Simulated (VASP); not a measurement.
Wanted: the native input for a VASP 6.6.1 run.

| Item | Value |
| --- | --- |
| Task | single point |
| Functional | PBE |
| Dispersion | D3(BJ) |
| Potentials or basis | VASP PAW PBE potentials, release 64 (Hf_pv, Pt) |
| Cutoff | 500 eV |
| k mesh | 12 × 12 × 8 |
| Occupations | gaussian, width 0.1 eV |
| Spin | no spin polarisation |
| Dipole correction | no |
| Further INCAR settings | ALGO = Normal; EDIFF = 1e-06; NBANDS = 33 |

The structure of Hf4Pt lies in POSCAR:

```
Hf4Pt
1.0
    4.7906703211      0.0000000000      0.0000000000
   -2.3953351605      4.1488421993      0.0000000000
    0.0000000000      0.0000000000      5.5211328932
Hf Pt
4 1
Direct
    0.3333333333      0.6666666667      0.7535746904
    0.3333333333      0.6666666667      0.2464253096
    0.6666666667      0.3333333333      0.2464253096
    0.6666666667      0.3333333333      0.7535746904
    0.0000000000      0.0000000000      0.0000000000
```

One way to write it, as run:

INCAR

```
PREC = Accurate
ENCUT = 500
EDIFF = 1E-6
ISMEAR = 0
SIGMA = 0.1
LREAL = False
LASPH = True
NELM = 120
ALGO = Normal
ISIF = 2
LWAVE = False
LCHARG = True
GGA = PE
IVDW = 12
LELF = True
LVHAR = True
NBANDS = 33
GGA_COMPAT = False
```

KPOINTS

```
Automatic mesh
0
Gamma
  12 12 8
```

Potentials or basis: VASP PAW PBE potentials, release 64 (Hf_pv, Pt).

Command:

```sh
$ cat potpaw_PBE.64/Hf_pv/POTCAR potpaw_PBE.64/Pt/POTCAR > POTCAR
$ mpirun -np 1 vasp_std > vasp.out
```

Results of the run:

The pressure is -0.6 GPa, the largest force is 0.032 eV/Å and the band gap on the k mesh is zero (bands 25 and 26 overlap by 1.27 eV). The dispersion energy per atom is -0.474 eV.

Caveat: spin-orbit coupling is left out, which moves the levels of the heavy elements.

It took 12 min on 1 thread of Intel Xeon 8259CL, on a shared host, peak memory 0.39 GiB.
